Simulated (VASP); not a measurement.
Set up this calculation in VASP 6.6.1, as the native input.

* Task: single point
* Functional: PBE
* Potentials or basis: VASP PAW PBE potentials, release 64 (B, N)
* Cutoff: 600 eV
* k mesh: 13 × 13 × 5
* Occupations: fermi-dirac, width 0.02 eV
* Spin: no spin polarisation
* Dipole correction: no
* Further INCAR settings: ALGO = Normal; EDIFF = 1e-06; NBANDS = 16

The structure of BN lies in POSCAR:

```
BN
1.0
    2.5898165689      0.0000000000      0.0000000000
   -1.2949082845      2.2428469398      0.0000000000
    0.0000000000      0.0000000000      6.7274054023
B N
2 2
Direct
    0.3333333333      0.6666666667      0.2500000000
    0.6666666667      0.3333333333      0.7500000000
    0.3333333333      0.6666666667      0.7500000000
    0.6666666667      0.3333333333      0.2500000000
```

The input as run:

INCAR

```
PREC     = Accurate       # precision mode
ENCUT    = 600            # plane-wave cutoff, eV
EDIFF    = 1E-6           # SCF threshold, eV
ISMEAR   = -1             # smearing method
SIGMA    = 0.02           # smearing width, eV
LREAL    = F              # projectors in reciprocal space
LASPH    = T              # aspherical terms in the spheres
NELM     = 120            # most SCF steps
ALGO     = Normal         # electronic algorithm
ISIF     = 2              # what is computed and relaxed
LWAVE    = F              # write WAVECAR
LCHARG   = F              # write CHGCAR
GGA      = PE             # functional
NBANDS   = 16             # bands
GGA_COMPAT= F
```

KPOINTS

```
regular mesh
0
Gamma
  13 13 5
```

Potentials or basis: VASP PAW PBE potentials, release 64 (B, N).

Command:

```sh
$ cat potpaw_PBE.64/B/POTCAR potpaw_PBE.64/N/POTCAR > POTCAR
$ mpirun -np 1 vasp_std > vasp.out
```

Results of the run:

| Item | Value |
| --- | --- |
| Pressure | -17.9 GPa |
| Band gap on the k mesh | 4.12 eV (least direct gap 4.42 eV) |

Caveat: the stress differs along the axes, from -28 to 2 GPa; this functional lacks dispersion, which binds layers or chains, so the pressure and a relaxed spacing across them are unreliable.

Run time: 20 s on 1 thread of Intel Xeon 8481C, with other jobs on the host, peak memory 0.19 GiB.
